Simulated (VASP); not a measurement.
# SnSe2 in VASP: a series of runs

The runs below take SnSe2 through single point, with r2SCAN, HSE06.

All numbers are computed with VASP 6.6.1; they aren't measurements. Logs are shortened: lines on timing, memory, paths and dates and some standing lists are left out, and cuts for length are marked.

## (1) The cell of the first run

The cell holds a slab with vacuum, 3 atoms: a = 3.874 Å, b = 3.874 Å, c = 30.065 Å, α = 90.00°, β = 90.00°, γ = 120.00°.

## (2) Single point, r2SCAN, non-collinear spin, zero start, spin-orbit coupling (strain +1.0%)

Contents of POSCAR:

```
SnSe2
1.0
    3.8735452534      0.0000000000      0.0000000000
   -1.9367726267      3.3545885921      0.0000000000
    0.0000000000      0.0000000000     30.0650267632
Sn Se
1 2
Direct
    0.0000000000      0.0000000000      0.2993511388
    0.3333333333      0.6666666667      0.3512948420
    0.6666666667      0.3333333333      0.2474074356
```

Contents of INCAR.step1:

```
PREC = Accurate
ENCUT = 440
ISMEAR = -1
SIGMA = 0.02
LREAL = F
LASPH = T
NELM = 200
MAGMOM = 0 0 0 0 0 0 0 0 0
LSORBIT = T
GGA_COMPAT = F
LDIPOL = T
IDIPOL = 3
DIPOL = 0.5 0.5 0.299
NBANDS = 39
GGA = PE
ALGO = Normal
EDIFF = 1E-5
LWAVE = T
LCHARG = F
NELMDL = -8
```

Contents of INCAR.step2:

```
PREC = Accurate
ENCUT = 440
EDIFF = 1E-6
ISMEAR = -1
SIGMA = 0.02
LREAL = F
LASPH = T
NELM = 200
ALGO = Normal
ISIF = 2
LWAVE = F
LCHARG = F
MAGMOM = 0 0 0 0 0 0 0 0 0
LORBIT = 11
LSORBIT = T
GGA_COMPAT = F
LORBMOM = T
LDIPOL = T
IDIPOL = 3
DIPOL = 0.5 0.5 0.299
METAGGA = R2SCAN
LMIXTAU = T
NBANDS = 39
ISTART = 1
```

Contents of KPOINTS:

```
Automatic mesh
0
Gamma
  12 12 1
```

Potentials or basis: VASP PAW PBE potentials, release 64 (Sn_d, Se).

Run with:

```bash
> cat potpaw_PBE.64/Sn_d/POTCAR potpaw_PBE.64/Se/POTCAR > POTCAR
> cp INCAR.step1 INCAR
> mpirun -np 1 vasp_ncl > vasp.out
> cp INCAR.step2 INCAR
> mpirun -np 1 vasp_ncl > vasp.out
```

OUTCAR:

```text
PREC = Accurate
   ENCUT = 440
   EDIFF = 1E-6
   ISMEAR = -1
   LREAL = F
   LASPH = T
   NELM = 200
   ISIF = 2
   LORBIT = 11
   LSORBIT = T
   METAGGA = R2SCAN
   ISTART = 1

 ion  position               nearest neighbor table
   1  0.000  0.000  0.299-   3 2.73   2 2.73   3 2.73   2 2.73   3 2.73   2 2.73
   2  0.333  0.667  0.351-   1 2.73   1 2.73   1 2.73
   3  0.667  0.333  0.247-   1 2.73   1 2.73   1 2.73

  LATTYP: Found a hexagonal cell.
 ALAT       =     3.8735452534
 C/A-ratio  =     7.7616304435

  Lattice vectors:

 A1 = (   3.8735452534,   0.0000000000,   0.0000000000)
 A2 = (  -1.9367726267,   3.3545885921,   0.0000000000)
 A3 = (   0.0000000000,   0.0000000000,  30.0650267632)

Analysis of symmetry for initial positions (statically):
=====================================================================
 Subroutine PRICEL returns:
 Original cell was already a primitive cell.

 Routine SETGRP: Setting up the symmetry group for a
 hexagonal supercell.

 Subroutine GETGRP returns: Found 12 space group operations
 (whereof  6 operations were pure point group operations)
 out of a pool of 24 trial point group operations.

The static configuration has the point symmetry C_3v.
 The point group associated with its full space group is D_3d.

Analysis of symmetry for dynamics (positions and initial velocities):
=====================================================================
 Subroutine PRICEL returns:
 Original cell was already a primitive cell.

 Routine SETGRP: Setting up the symmetry group for a
 hexagonal supercell.

 Subroutine GETGRP returns: Found 12 space group operations
 (whereof  6 operations were pure point group operations)
 out of a pool of 24 trial point group operations.

The dynamic configuration has the point symmetry C_3v.
 The point group associated with its full space group is D_3d.

Analysis of structural, dynamic, and magnetic symmetry:
=====================================================================
 Subroutine PRICEL returns:
 Original cell was already a primitive cell.

 Routine SETGRP: Setting up the symmetry group for a
 hexagonal supercell.

 Subroutine GETGRP returns: Found 12 space group operations
 (whereof  6 operations were pure point group operations)
 out of a pool of 24 trial point group operations.

The overall configuration has the point symmetry C_3v.
 The point group associated with its full space group is D_3d.

 Subroutine INISYM returns: Found 12 space group operations
 (whereof  6 operations are pure point group operations),
 and found     1 'primitive' translations

----------------------------------------------------------------------------------------

                                     Primitive cell

  volume of cell :     390.6695

  direct lattice vectors                    reciprocal lattice vectors
     3.873545253  0.000000000  0.000000000     0.258161435  0.149049574  0.000000000
    -1.936772627  3.354588592  0.000000000     0.000000000  0.298099148  0.000000000
     0.000000000  0.000000000 30.065026763     0.000000000  0.000000000  0.033261238

  length of vectors
     3.873545253  3.873545253 30.065026763     0.298099148  0.298099148  0.033261238

  position of ions in fractional coordinates (direct lattice)
     0.000000000  0.000000000  0.299351139
     0.333333333  0.666666667  0.351294842
     0.666666667  0.333333333  0.247407436

  ion indices of the primitive-cell ions
   primitive index   ion index
                 1           1
                 2           2
                 3           3

----------------------------------------------------------------------------------------

 KPOINTS: Automatic mesh

Automatic generation of k-mesh.
 Grid dimensions read from file:
 generate k-points for:   12   12    1

 Generating k-lattice:

  Cartesian coordinates                     Fractional coordinates (reciprocal lattice)
     0.021513453  0.012420798  0.000000000     0.083333333  0.000000000  0.000000000
     0.000000000  0.024841596  0.000000000     0.000000000  0.083333333  0.000000000
     0.000000000  0.000000000  0.033261238     0.000000000  0.000000000  1.000000000

  Length of vectors
     0.024841596  0.024841596  0.033261238

  Shift w.r.t. Gamma in fractional coordinates (k-lattice)
     0.000000000  0.000000000  0.000000000

 Subroutine IBZKPT returns following result:
 ===========================================

 Found     19 irreducible k-points:

 Following reciprocal coordinates:
            Coordinates               Weight
  0.000000  0.000000  0.000000      1.000000
  0.083333  0.000000  0.000000      6.000000
  0.166667 -0.000000  0.000000      6.000000
[... 50 lines left out ...]
   EFERMI_NEDOS =   21; number of points for ismear=-14 and -15
   IALGO  =     38    algorithm
   IMIX   =      4    mixing-type and parameters
     AMIX     =   0.40;   BMIX     =  1.00
     AMIX_MAG =   1.60;   BMIX_MAG =  1.00
  volume/ion in A,a.u.               =     130.22       878.79
  Fermi-wavevector in a.u.,A,eV,Ry     =   0.663432  1.253704  5.988487  0.440141
  Thomas-Fermi vector in A             =   1.736809
   LORBIT       =     11    0 simple, 1 ext, 2 COOP (PROOUT), +10 PAW based schemes
   METAGGA = R2SCAN    functional components
   LHFCALC =     F    Hartree Fock is set to
   AEXX    =    0.0000 exact exchange contribution
   IVDW    =     0    specifies the selected vdW correction
   LEPSILON=     F    determine dielectric tensor
   LRPA    =     F    only Hartree local field effects (RPA)
  energy-cutoff  :      440.00
  volume of cell :      390.67
 maximum number of plane-waves:     16550
 NGX is ok and might be reduce to    28
   NGX = 13   NGY = 13   NGZ =103

 number of electron      26.0000009 magnetization       0.0000000     -0.0000000     -0.0000000

 number of electron      26.0000009 magnetization       0.0000000     -0.0000000      0.0000000

 dipolmoment           0.000000      0.000000      0.000002 electrons x Angstroem

 Free energy of the ion-electron system (eV)
  ---------------------------------------------------
  ext. energy  EPLUGINS =         0.00000000
  ---------------------------------------------------
  free energy    TOTEN  =       -54.66274620 eV

  energy without entropy =      -54.66274620  energy(sigma->0) =      -54.66274620

 E-fermi :  -4.0074     XC(G=0):  -2.2360

 val. band max:       -4.4287462003   @ k =   0.0000   0.0000   0.0000
 cond. band min:      -3.2725946134   @ k =   0.5000  -0.0000   0.0000
 fundamental gap:      1.1561515870
 Fermi energy:        -4.0074374236

 k-point     1 :       0.0000    0.0000    0.0000
  band No.  band energies     occupation
      1     -26.7538      1.00000
      2     -26.7538      1.00000
      3     -26.7345      1.00000
      4     -26.7345      1.00000
      5     -25.7271      1.00000
      6     -25.7271      1.00000
[... 768 lines left out ...]
     37       4.8572      0.00000
     38       4.8578      0.00000
 [bands above 38 left out]

------------------------ aborting loop because EDIFF is reached ----------------------------------------

 vacuum level on the upper side and lower side of the slab       (xc-potential included)        -0.000        -0.001

  FORCE on cell =-STRESS in cart. coord.  units (eV):
  Direction    XX          YY          ZZ          XY          YZ          ZX
  --------------------------------------------------------------------------------------
  -------------------------------------------------------------------------------------
  Total       -0.6169671     -0.6169671      0.0199453     -0.0000000      0.0000000      0.0000000
  in kB       -2.5302481     -2.5302481      0.0817977     -0.0000000      0.0000000      0.0000000
  external PRESSURE =      -1.6595662 kB  Pullay stress =       0.0000000 kB

 VOLUME and BASIS-vectors are now :
 -----------------------------------------------------------------------------
  energy-cutoff  :      440.00
  volume of cell :      390.67
      direct lattice vectors                 reciprocal lattice vectors
     3.873545253  0.000000000  0.000000000     0.258161435  0.149049574  0.000000000
    -1.936772627  3.354588592  0.000000000     0.000000000  0.298099148  0.000000000
     0.000000000  0.000000000 30.065026763     0.000000000  0.000000000  0.033261238

 POSITION                                       TOTAL-FORCE (eV/Angst)
 -----------------------------------------------------------------------------------
      0.00000      0.00000      9.00000         0.000000     -0.000000      0.000000
     -0.00000      2.23639     10.56169        -0.000000      0.000000      0.012816
      1.93677      1.11820      7.43831         0.000000     -0.000000     -0.012816
 -----------------------------------------------------------------------------------
    total drift:                               -0.000000      0.000000     -0.000234

  FREE ENERGIE OF THE ION-ELECTRON SYSTEM (eV)
  ---------------------------------------------------
  free  energy   TOTEN  =       -54.6627461976 eV

  energy  without entropy=      -54.6627461976  energy(sigma->0) =      -54.66274620

 vacuum level on the upper side and lower side of the slab         2.003         2.002

 orbital moment (x)

 # of ion     p       d       tot
 ----------------------------------------
  1         0.000  -0.000  -0.000
  2        -0.000   0.000   0.000
  3        -0.000   0.000   0.000
 ----------------------------------------
           -0.000   0.000   0.000

 orbital moment (y)

 # of ion     p       d       tot
 ----------------------------------------
  1        -0.000   0.000  -0.000
  2         0.000   0.000   0.000
  3         0.000   0.000   0.000
 ----------------------------------------
            0.000   0.000   0.000

 orbital moment (z)

 # of ion     p       d       tot
 ----------------------------------------
  1         0.000   0.000   0.000
  2         0.000   0.000   0.000
  3         0.000   0.000   0.000
 ----------------------------------------
            0.000   0.000   0.000

 Spin-Orbit-Coupling matrix elements

 Ion:    1  E_soc:     -0.0841027
 l=   1
     0.0000000    -0.0081851    -0.0081539
    -0.0081851     0.0000000    -0.0081851
    -0.0081539    -0.0081851     0.0000000
 l=   2
     0.0000000    -0.0011618     0.0000000    -0.0011618    -0.0046761
    -0.0011618     0.0000000    -0.0035218    -0.0011607    -0.0011618
     0.0000000    -0.0035218     0.0000000    -0.0035218     0.0000000
    -0.0011618    -0.0011607    -0.0035218     0.0000000    -0.0011618
    -0.0046761    -0.0011618     0.0000000    -0.0011618     0.0000000
 l=   3
     0.0000000     0.0000000     0.0000000     0.0000000     0.0000000     0.0000000     0.0000000
     0.0000000     0.0000000     0.0000000     0.0000000     0.0000000     0.0000000     0.0000000
     0.0000000     0.0000000     0.0000000     0.0000000     0.0000000     0.0000000     0.0000000
     0.0000000     0.0000000     0.0000000     0.0000000     0.0000000     0.0000000     0.0000000
[... 29 lines left out ...]
 l=   2
     0.0000000    -0.0000001     0.0000000    -0.0000001    -0.0000026
    -0.0000001     0.0000000     0.0000021     0.0000040    -0.0000001
     0.0000000     0.0000021     0.0000000     0.0000021     0.0000000
    -0.0000001     0.0000040     0.0000021     0.0000000    -0.0000001
    -0.0000026    -0.0000001     0.0000000    -0.0000001     0.0000000
 l=   3
     0.0000000     0.0000000     0.0000000     0.0000000     0.0000000     0.0000000     0.0000000
     0.0000000     0.0000000     0.0000000     0.0000000     0.0000000     0.0000000     0.0000000
     0.0000000     0.0000000     0.0000000     0.0000000     0.0000000     0.0000000     0.0000000
     0.0000000     0.0000000     0.0000000     0.0000000     0.0000000     0.0000000     0.0000000
     0.0000000     0.0000000     0.0000000     0.0000000     0.0000000     0.0000000     0.0000000
     0.0000000     0.0000000     0.0000000     0.0000000     0.0000000     0.0000000     0.0000000
     0.0000000     0.0000000     0.0000000     0.0000000     0.0000000     0.0000000     0.0000000

 total charge

# of ion       s       p       d       tot
------------------------------------------
    1        1.017   1.030  10.097  12.144
    2        1.477   2.358   0.025   3.860
    3        1.477   2.358   0.025   3.860
--------------------------------------------------
tot          3.971   5.746  10.147  19.864

 magnetization (x)

# of ion       s       p       d       tot
------------------------------------------
    1        0.000  -0.000   0.000  -0.000
    2        0.000   0.000   0.000   0.000
    3        0.000   0.000   0.000   0.000
--------------------------------------------------
tot          0.000   0.000   0.000   0.000

 magnetization (y)

# of ion       s       p       d       tot
------------------------------------------
    1        0.000   0.000   0.000   0.000
    2        0.000   0.000  -0.000  -0.000
    3        0.000   0.000  -0.000  -0.000
--------------------------------------------------
tot          0.000   0.000  -0.000  -0.000

 magnetization (z)

# of ion       s       p       d       tot
------------------------------------------
    1       -0.000   0.000  -0.000   0.000
    2       -0.000  -0.000   0.000  -0.000
    3       -0.000  -0.000   0.000  -0.000
--------------------------------------------------
tot         -0.000  -0.000   0.000  -0.000
```

Wall time 68 min (1 thread of Intel Xeon 6975P-C (Granite Rapids), shared host); peak memory 1.5 GiB.

Results:

```yaml
Free_energy: -54.6627 eV
Largest_force: 0.013 eV/Å
Net_moment: 0.00 μB per cell
Valence_electrons_inside_the_program's_atomic_spheres: Sn 12.14; Se 3.86
```

Forces in eV/Å, atoms in the order of the input:
```
Sn   0.000  0.000  0.000
Se   0.000  0.000  0.013
Se   0.000  0.000 -0.013
```

Moments on the atoms (μB; x, y, z):
```
Sn  0.00 0.00 0.00
Se  0.00 0.00 0.00
Se  0.00 0.00 0.00
```

Caveat: the cell differs from its parent crystal (strain +1.0%); the PAW data sets were made with another functional, which shifts forces and pressure a little.

## (3) Single point, r2SCAN, non-collinear spin, zero start, spin-orbit coupling (strain +3.0%)

Contents of POSCAR:

```
SnSe2
1.0
    3.9502491198      0.0000000000      0.0000000000
   -1.9751245599      3.4210160890      0.0000000000
    0.0000000000      0.0000000000     30.0650267632
Sn Se
1 2
Direct
    0.0000000000      0.0000000000      0.2993511388
    0.3333333333      0.6666666667      0.3504234630
    0.6666666667      0.3333333333      0.2482788146
```

Contents of INCAR.step1:

```
PREC = Accurate
ENCUT = 440
ISMEAR = -1
SIGMA = 0.02
LREAL = False
LASPH = True
NELM = 200
MAGMOM = 0 0 0 0 0 0 0 0 0
LSORBIT = True
GGA_COMPAT = False
LDIPOL = True
IDIPOL = 3
DIPOL = 0.5 0.5 0.299
NBANDS = 39
GGA = PE
ALGO = Normal
EDIFF = 1E-5
LWAVE = True
LCHARG = False
NELMDL = -8
KPAR = 4
```

Contents of INCAR.step2:

```
PREC = Accurate
ENCUT = 440
EDIFF = 1E-6
ISMEAR = -1
SIGMA = 0.02
LREAL = False
LASPH = True
NELM = 200
ALGO = Normal
ISIF = 2
LWAVE = False
LCHARG = True
MAGMOM = 0 0 0 0 0 0 0 0 0
LORBIT = 11
LSORBIT = True
GGA_COMPAT = False
LORBMOM = True
LDIPOL = True
IDIPOL = 3
DIPOL = 0.5 0.5 0.299
METAGGA = R2SCAN
LMIXTAU = True
LVHAR = True
LVACPOTAV = True
NBANDS = 39
ISTART = 1
KPAR = 4
```

Contents of KPOINTS:

```
regular mesh
0
Gamma
  12 12 1
```

Potentials or basis: VASP PAW PBE potentials, release 64 (Sn_d, Se).

Run with:

```bash
> cat potpaw_PBE.64/Sn_d/POTCAR potpaw_PBE.64/Se/POTCAR > POTCAR
> cp INCAR.step1 INCAR
> mpirun -np 4 vasp_ncl > vasp.out
> cp INCAR.step2 INCAR
> mpirun -np 4 vasp_ncl > vasp.out
```

Run time: 50 min. Hardware: 4 MPI ranks of Oxide Virtual Turin-like, shared host; peak memory 1.6 GiB.

Results (log left out):

```yaml
Free_energy: -54.6148 eV
Largest_force: 0.021 eV/Å
Net_moment: 0.00 μB per cell
Valence_electrons_inside_the_program's_atomic_spheres: Sn 12.11; Se 3.85
Work_function_of_the_upper_face: 6.15 eV
Work_function_of_the_lower_face: 6.15 eV
```

Forces in eV/Å, atoms in the order of the input:
```
Sn   0.000  0.000  0.000
Se   0.000  0.000  0.021
Se   0.000  0.000 -0.021
```

Moments on the atoms (μB; x, y, z):
```
Sn  0.00 0.00 0.00
Se  0.00 0.00 0.00
Se  0.00 0.00 0.00
```

Caveat: the cell differs from its parent crystal (strain +3.0%); the PAW data sets were made with another functional, which shifts forces and pressure a little.

(Part 1 of 2 ends here.)
